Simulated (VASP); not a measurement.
# SnH2 (Fm-3m) in VASP: a series of runs, part 2 of 2

VASP 6.6.1. The steps go on from the part before.

## (3) Relaxation of cell and atoms, PBE

This run uses another cell than the first one, of 17.67 Å³/atom.

File INCAR:

```
SYSTEM = SnH2
PREC     = Accurate       ! precision mode
ENCUT    = 600            ! plane-wave cutoff, eV
EDIFF    = 1E-6           ! SCF threshold, eV
ISMEAR   = 0              ! smearing method
SIGMA    = 0.1            ! smearing width, eV
LREAL    = .FALSE.        ! projectors in reciprocal space
LASPH    = .TRUE.         ! aspherical terms in the spheres
NELM     = 100            ! most SCF steps
ALGO     = Normal         ! electronic algorithm
ISIF     = 3              ! what is computed and relaxed
LWAVE    = .FALSE.        ! write WAVECAR
LCHARG   = .FALSE.        ! write CHGCAR
GGA      = PE             ! functional
IBRION   = 2              ! ionic algorithm
NSW      = 90             ! ionic steps
EDIFFG   = -0.04          ! ionic threshold
```

File KPOINTS:

```
Automatic mesh
0
G
  4 4 4
  0 0 0
```

File POSCAR:

```
SnH2
1.0
    0.0000000000      4.3001640200      4.3001640200
    4.3001640200      0.0000000000      4.3001640200
    4.3001640200      4.3001640200      0.0000000000
Sn H
3 6
Direct
    0.0000000000      0.0000000000      0.0000000000
    0.7500000000      0.7500000000      0.7500000000
    0.2500000000      0.2500000000      0.2500000000
    0.5000000000      0.0000000000      0.0000000000
    0.0000000000      0.5000000000      0.0000000000
    0.0000000000      0.0000000000      0.5000000000
    0.0000000000      0.5000000000      0.5000000000
    0.5000000000      0.0000000000      0.5000000000
    0.5000000000      0.5000000000      0.0000000000
```

Potentials or basis: VASP PAW PBE potentials, release 64 (Sn_d, H).

Command:

```
cat potpaw_PBE.64/Sn_d/POTCAR potpaw_PBE.64/H/POTCAR > POTCAR
mpirun -np 1 vasp_std > vasp.out
```

OUTCAR:

```text
SYSTEM = SnH2
   PREC = Accurate
   ENCUT = 600
   EDIFF = 1E-6
   ISMEAR = 0
   LREAL = .FALSE.
   LASPH = .TRUE.
   NELM = 100
   ISIF = 3
   GGA = PE
   IBRION = 2
   NSW = 90
   EDIFFG = -0.04

 ion  position               nearest neighbor table
   1  0.000  0.000  0.000-   2 3.72   2 3.72   2 3.72   2 3.72   3 3.72   3 3.72   3 3.72   3 3.72

   2  0.750  0.750  0.750-   4 2.15   5 2.15   6 2.15   7 2.15   8 2.15   9 2.15   1 3.72   1 3.72
                             1 3.72   1 3.72
   3  0.250  0.250  0.250-   4 2.15   5 2.15   6 2.15   7 2.15   8 2.15   9 2.15   1 3.72   1 3.72
                             1 3.72   1 3.72
   4  0.500  0.000  0.000-   2 2.15   3 2.15
   5  0.000  0.500  0.000-   2 2.15   3 2.15
   6  0.000  0.000  0.500-   2 2.15   3 2.15
   7  0.000  0.500  0.500-   2 2.15   3 2.15
   8  0.500  0.000  0.500-   2 2.15   3 2.15
   9  0.500  0.500  0.000-   2 2.15   3 2.15

  LATTYP: Found a face centered cubic cell.
 ALAT       =     8.6003280400

  Lattice vectors:

 A1 = (   0.0000000000,   4.3001640200,   4.3001640200)
 A2 = (   4.3001640200,   0.0000000000,   4.3001640200)
 A3 = (   4.3001640200,   4.3001640200,   0.0000000000)

Analysis of symmetry for initial positions (statically):
=====================================================================
 Subroutine PRICEL returns:
 Original cell was already a primitive cell.

 Routine SETGRP: Setting up the symmetry group for a
 face centered cubic supercell.

 Subroutine GETGRP returns: Found 48 space group operations
 (whereof 48 operations were pure point group operations)
 out of a pool of 48 trial point group operations.

The static configuration has the point symmetry O_h .

Analysis of symmetry for dynamics (positions and initial velocities):
=====================================================================
 Subroutine PRICEL returns:
 Original cell was already a primitive cell.

 Routine SETGRP: Setting up the symmetry group for a
 face centered cubic supercell.

 Subroutine GETGRP returns: Found 48 space group operations
 (whereof 48 operations were pure point group operations)
 out of a pool of 48 trial point group operations.

The dynamic configuration has the point symmetry O_h .

 Subroutine INISYM returns: Found 48 space group operations
 (whereof 48 operations are pure point group operations),
 and found     1 'primitive' translations

----------------------------------------------------------------------------------------

                                     Primitive cell

  volume of cell :     159.0322

  direct lattice vectors                    reciprocal lattice vectors
     0.000000000  4.300164020  4.300164020    -0.116274635  0.116274635  0.116274635
     4.300164020  0.000000000  4.300164020     0.116274635 -0.116274635  0.116274635
     4.300164020  4.300164020  0.000000000     0.116274635  0.116274635 -0.116274635

  length of vectors
     6.081350278  6.081350278  6.081350278     0.201393575  0.201393575  0.201393575

  position of ions in fractional coordinates (direct lattice)
     0.000000000  0.000000000  0.000000000
     0.750000000  0.750000000  0.750000000
     0.250000000  0.250000000  0.250000000
     0.500000000  0.000000000  0.000000000
     0.000000000  0.500000000  0.000000000
[... 28 lines left out ...]
    -0.029068659  0.029068659  0.029068659     0.250000000  0.000000000  0.000000000
     0.029068659 -0.029068659  0.029068659     0.000000000  0.250000000  0.000000000
     0.029068659  0.029068659 -0.029068659     0.000000000  0.000000000  0.250000000

  Length of vectors
     0.050348394  0.050348394  0.050348394

  Shift w.r.t. Gamma in fractional coordinates (k-lattice)
     0.000000000  0.000000000  0.000000000

 Subroutine IBZKPT returns following result:
 ===========================================

 Found      8 irreducible k-points:

 Following reciprocal coordinates:
            Coordinates               Weight
  0.000000  0.000000  0.000000      1.000000
  0.250000  0.000000  0.000000      8.000000
  0.500000  0.000000  0.000000      4.000000
  0.250000  0.250000  0.000000      6.000000
  0.500000  0.250000  0.000000     24.000000
 -0.250000  0.250000  0.000000     12.000000
  0.500000  0.500000  0.000000      3.000000
 -0.250000  0.500000  0.250000      6.000000
   k-points           NKPTS =      8   k-points in BZ     NKDIM =      8   number of bands    NBANDS=     29
   number of dos      NEDOS =    301   number of ions     NIONS =      9
   total plane-waves  NPLWV = 125000
   dimension x,y,z NGX =    50 NGY =   50 NGZ =   50
   dimension x,y,z NGXF=   100 NGYF=  100 NGZF=  100
   ions per type =               3   6
   NGX,Y,Z   is equivalent  to a cutoff of  13.67, 13.67, 13.67 a.u.
   NGXF,Y,Z  is equivalent  to a cutoff of  27.34, 27.34, 27.34 a.u.
 SYSTEM =  SnH2
   PREC   = accura    normal or accurate (medium, high low for compatibility)
   ISTART =      0    job   : 0-new  1-cont  2-samecut
   ICHARG =      2    charge: 1-file 2-atom 10-const
   ISPIN  =      1    spin polarized calculation?
   LNONCOLLINEAR =      F non collinear calculations
   LSORBIT =      F    spin-orbit coupling
   LASPH  =      T    aspherical Exc in radial PAW
   ENCUT  =  600.0 eV  44.10 Ry    6.64 a.u.  12.15 12.15 12.15*2*pi/ulx,y,z
   NELM   =    100;   NELMIN=  2; NELMDL= -5     # of ELM steps
   EDIFF  = 0.1E-05   stopping-criterion for ELM
   LREAL  =      F    real-space projection
   EDIFFG = -.4E-01   stopping-criterion for IOM
   NSW    =     90    number of steps for IOM
   IBRION =      2    ionic relax: 0-MD 1-quasi-New 2-CG
   NFREE  =      1    steps in history (QN), initial steepest desc. (CG)
   ISIF   =      3    stress and relaxation
   ISYM   =      2    0-nonsym 1-usesym 2-fastsym
   POTIM  = 0.5000    time-step for ionic-motion
   TEBEG  =    0.0;   TEEND  =   0.0 temperature during run
   PSTRESS=    0.0 pullay stress
   NELECT =      48.0000    total number of electrons
   NUPDOWN=      -1.0000    fix difference up-down
   EMIN   =  10.00;   EMAX   =-10.00  energy-range for DOS
   EFERMI =   0.00;   METHOD = LEGACY
   ISMEAR =     0;   SIGMA  =   0.10  broadening in eV -4-tet -1-fermi 0-gaus
   EFERMI_NEDOS =   21; number of points for ismear=-14 and -15
   IALGO  =     38    algorithm
   IMIX   =      4    mixing-type and parameters
     AMIX     =   0.40;   BMIX     =  1.00
     AMIX_MAG =   1.60;   BMIX_MAG =  1.00
  volume/ion in A,a.u.               =      17.67       119.24
  Fermi-wavevector in a.u.,A,eV,Ry     =   1.098146  2.075196 16.407611  1.205925
  Thomas-Fermi vector in A             =   2.234519
   LORBIT       =      0    0 simple, 1 ext, 2 COOP (PROOUT), +10 PAW based schemes
   GGA     = PE    functional components
   LHFCALC =     F    Hartree Fock is set to
   AEXX    =    0.0000 exact exchange contribution
   IVDW    =     0    specifies the selected vdW correction
   LEPSILON=     F    determine dielectric tensor
   LRPA    =     F    only Hartree local field effects (RPA)
 conjugate gradient relaxation of ions
 non-spin polarized calculation
 Gauss-broadening in eV      SIGMA  =   0.10
  energy-cutoff  :      600.00
  volume of cell :      159.03
 maximum number of plane-waves:      5346
 NGX is ok and might be reduce to    50

--------------------------------------- Ionic step        1  -------------------------------------------

 number of electron      48.0000000 magnetization

 Free energy of the ion-electron system (eV)
  ---------------------------------------------------
  ext. energy  EPLUGINS =         0.00000000
  ---------------------------------------------------
  free energy    TOTEN  =       -26.92109924 eV

  energy without entropy =      -26.90838858  energy(sigma->0) =      -26.91474391

------------------------ aborting loop because EDIFF is reached ----------------------------------------

  FORCE on cell =-STRESS in cart. coord.  units (eV):
  Direction    XX          YY          ZZ          XY          YZ          ZX
  --------------------------------------------------------------------------------------
  -------------------------------------------------------------------------------------
  Total       -4.4219326     -4.4219326     -4.4219326      0.0000000     -0.0000000      0.0000000
  in kB      -44.5489673    -44.5489673    -44.5489673      0.0000000     -0.0000000      0.0000000
  external PRESSURE =     -44.5489673 kB  Pullay stress =       0.0000000 kB
[... 73 lines left out ...]
--------------------------------------- Ionic step        3  -------------------------------------------

 number of electron      47.9999995 magnetization

 Free energy of the ion-electron system (eV)
  ---------------------------------------------------
  ext. energy  EPLUGINS =         0.00000000
  ---------------------------------------------------
  free energy    TOTEN  =       -27.24380727 eV

  energy without entropy =      -27.22848329  energy(sigma->0) =      -27.23614528

 E-fermi :   4.1392     XC(G=0):  -8.4961

 val. band max:        4.1086349117   @ k =   0.2500   0.0000   0.0000
 cond. band min:       4.4853739791   @ k =  -0.2500   0.2500   0.0000
 fundamental gap:      0.3767390674
 Fermi energy:         4.1391771653

 k-point     1 :       0.0000    0.0000    0.0000
  band No.  band energies     occupation
      1     -18.1341      2.00000
      2     -18.1341      2.00000
      3     -18.1341      2.00000
      4     -18.1306      2.00000
      5     -18.1306      2.00000
      6     -17.5182      2.00000
[... 281 lines left out ...]
  FREE ENERGIE OF THE ION-ELECTRON SYSTEM (eV)
  ---------------------------------------------------
  free  energy   TOTEN  =       -27.2438072664 eV

  energy  without entropy=      -27.2284832899  energy(sigma->0) =      -27.23614528

 reached required accuracy - stopping structural energy minimisation
```

Wall time 2.2 min (1 thread of AMD EPYC 7R13 (Zen 3), shared host); peak memory 0.34 GiB.

What came out:

| Item | Value |
| --- | --- |
| Free energy | -27.2438 eV |
| Relaxed volume | 15.48 Å³/atom |
| Relaxed cell | a = 5.819 Å, b = 5.819 Å, c = 5.819 Å, α = 60.00°, β = 60.00°, γ = 60.00° |
| Space group after relaxing (to 0.1 Å) | Fm-3m (No. 225) |
| Energy gained by relaxing | 35.9 meV/atom |
| Ionic steps | 3 |
| Pressure after relaxing | -0.3 GPa |
| Band gap on the k mesh | zero (bands 24 and 25 overlap by 2.28 eV) |

Step by step:
| step | energy change (eV) | largest force (eV/Å) | pressure (GPa) | volume (Å³) |
| --- | --- | --- | --- | --- |
| 1 | 0.0000 | 0.0000 | -4.45 | 159.03 |
| 2 | -0.2436 | 0.0000 | -2.49 | 147.99 |
| 3 | -0.3227 | 0.0000 | -0.31 | 139.31 |

Final structure:
```cif
data_structure
_symmetry_space_group_name_H-M 'P 1'
_symmetry_Int_Tables_number 1
_cell_length_a 5.8188
_cell_length_b 5.8188
_cell_length_c 5.8188
_cell_angle_alpha 60.000
_cell_angle_beta 60.000
_cell_angle_gamma 60.000
_cell_volume 139.31
loop_
_atom_site_label
_atom_site_type_symbol
_atom_site_fract_x
_atom_site_fract_y
_atom_site_fract_z
_atom_site_occupancy
Sn1 Sn 0.00000 0.00000 0.00000 1
Sn2 Sn 0.75000 0.75000 0.75000 1
Sn3 Sn 0.25000 0.25000 0.25000 1
H1 H 0.50000 0.00000 0.00000 1
H2 H 0.00000 0.50000 0.00000 1
H3 H 0.00000 0.00000 0.50000 1
H4 H 0.00000 0.50000 0.50000 1
H5 H 0.50000 0.00000 0.50000 1
H6 H 0.50000 0.50000 0.00000 1
```

Caveat: spin-orbit coupling is left out, which moves the levels of the heavy elements.

The gap in the log of VASP goes by the Fermi energy; the results here count the filled bands.